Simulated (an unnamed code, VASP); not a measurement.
**Sr2Ge2As: VASP beside the unnamed code**

```
Sr Ge As
1.0
     5.03082    0.00000    0.00000
    -2.51541    4.35681    0.00000
     0.00000    0.00000    7.94580
Sr Ge As
2 2 1
Direct
  0.33333 0.66667 0.70051
  0.66667 0.33333 0.29949
  0.00000 0.00000 0.14518
  0.00000 0.00000 0.85482
  0.00000 0.00000 0.50000
```

Alike in both runs: functional PBE; k mesh 6 × 6 × 4; occupations gaussian, width 0.1 eV; no spin polarisation.

The unnamed code relaxed the structure, and its values are those at the end. VASP's run is a single point on that final structure, the one shown.

```csv
,VASP,unnamed code
version,VASP 6.6.1,unnamed code
potentials or method,"VASP PAW PBE potentials, release 64 (Sr_sv, Ge_d, As)","scalar-relativistic, plane waves, PAW"
plane-wave cutoff (eV),520,420
valence electrons in the cell,53,63
```

```csv
,VASP,unnamed code,unnamed code less VASP
gap on the k mesh at the Fermi level (eV),none,none,-
pressure (GPa),0.0,0.0,-0.06
rms of the force components (eV/Å),0.005,0.002,-0.0030
```

A gap of «none» marks a metal or a gap that the smearing closes. VASP's potentials hold 53 valence electrons a cell and the unnamed code's 63, so a difference there can come from the potentials and not from the codes.

How long it took:

- unnamed code: 151 s of wall time on 1 thread of an Intel Xeon Platinum 8259CL (Skylake/Cascade Lake), started by `dft run input.yaml --threads 1 --pin off --max-ram 2560MiB --backend cpu --events-out ev --progress --plain --runs-dir out`.

Each run was timed once on a host shared with other jobs, which can slow it. The unnamed code's time covers its whole relaxation, of 13 steps. The unnamed code was a development build.
